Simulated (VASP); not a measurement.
A run of VASP 6.6.1:

INCAR

```
SYSTEM = FeRu
PREC = Accurate ; ENCUT = 600
EDIFF = 1E-6 ; ISMEAR = 0
SIGMA = 0.1 ; LREAL = .FALSE.
LASPH = .TRUE. ; NELM = 200
ALGO = Normal ; ISIF = 2
LWAVE = .FALSE. ; LCHARG = .FALSE.
ISPIN = 2 ; MAGMOM = 4 0
LORBIT = 11 ; LMAXMIX = 4
GGA = PS ; NBANDS = 22
GGA_COMPAT = .FALSE.
```

File KPOINTS:

```
regular mesh
0
G
  9 9 4
  0 0 0
```

The input POSCAR:

```
FeRu
1.0
    2.6428014205      0.0000000000      0.0000000000
   -1.3214007102      2.2887331673      0.0000000000
    0.0000000000      0.0000000000      4.0702270000
Fe Ru
1 1
Direct
    0.0000000000      0.0000000000      0.5000000000
    0.6666666700      0.3333333300      0.0000000000
```

Potentials or basis: VASP PAW PBE potentials, release 64 (Fe, Ru_pv).

The run is started by

```sh
$ cat potpaw_PBE.64/Fe/POTCAR potpaw_PBE.64/Ru_pv/POTCAR > POTCAR
$ mpirun -np 1 vasp_std > vasp.out
```

Hardware: 1 thread of Intel(R) Xeon(R) Processor (Emerald Rapids) (shared host).

Q: How long does it take, and how much memory?

A: Wall time 66 s on 1 thread of Intel(R) Xeon(R) Processor (Emerald Rapids), with other jobs on the host, peak memory 0.2 GiB. Counts: scf iterations 23, k points 36.
